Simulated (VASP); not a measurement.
The system is Sn.

```
Sn
1.0
    -1.72654    1.77555    2.33834
     1.72654   -1.77555    2.33834
     1.72654    1.77555   -2.33834
Sn
1
Cartesian
  0.0000 0.0000 0.0000
```

| Property | Result |
| --- | --- |
| Program | VASP 6.6.1 |
| Task | relaxation of cell and atoms |
| Functional | PBEsol |
| Dispersion | D4 |
| Potentials or basis | VASP PAW PBE potentials, release 64 (Sn_d) |
| Cutoff | 600 eV |
| k mesh | 11 × 11 × 11 |
| Occupations | fermi-dirac, width 0.05 eV |
| Spin | no spin polarisation |

At the start: pressure -4.9 GPa; volume 28.67 Å³/atom.

**Question.** Where does the relaxation end?

**Answer.** Over 19 steps the energy falls by 49.9 meV/atom and the volume is 25.87 Å³/atom (-9.8 %); space group Immm (No. 71, to 0.1 Å) before, I4/mmm (No. 139, to 0.1 Å).

Step by step:
```csv
step,energy change (eV),largest force (eV/Å),pressure (GPa),volume (Å³)
1,0.0000,0.0000,-4.89,28.67
2,-0.0457,0.0000,1.68,25.19
3,-0.0488,0.0000,0.13,25.82
4,-0.0488,0.0000,-0.04,25.88
5,-0.0496,0.0000,-0.04,25.89
6,-0.0498,0.0000,-0.05,25.90
7,-0.0498,0.0000,-0.08,25.90
8,-0.0498,0.0000,-0.08,25.90
9,-0.0498,0.0000,-0.07,25.90
10,-0.0498,0.0000,0.04,25.85
11,-0.0498,0.0000,0.06,25.82
12,-0.0498,0.0000,0.22,25.77
13,-0.0498,0.0000,0.12,25.81
14,-0.0498,0.0000,0.13,25.82
15,-0.0498,0.0000,0.06,25.82
16,-0.0498,0.0000,0.07,25.82
17,-0.0499,0.0000,0.09,25.84
18,-0.0499,0.0000,-0.05,25.88
19,-0.0499,0.0000,-0.03,25.87
```

Final structure:
```cif
data_structure
_symmetry_space_group_name_H-M 'P 1'
_symmetry_Int_Tables_number 1
_cell_length_a 3.2990
_cell_length_b 3.2990
_cell_length_c 3.2990
_cell_angle_alpha 118.709
_cell_angle_beta 118.679
_cell_angle_gamma 92.278
_cell_volume 25.87
loop_
_atom_site_label
_atom_site_type_symbol
_atom_site_fract_x
_atom_site_fract_y
_atom_site_fract_z
_atom_site_occupancy
Sn1 Sn 0.00000 0.00000 0.00000 1
```

Caveat: the PAW data sets were made with another functional, which shifts forces and pressure a little.

The PBEsol+D4 cell relaxation behind this took 7.7 min on one MPI rank of Intel Xeon Platinum 8259CL (Skylake/Cascade Lake). Launch command: `mpirun -np 1 vasp_std > vasp.out`. The host was shared with other jobs.
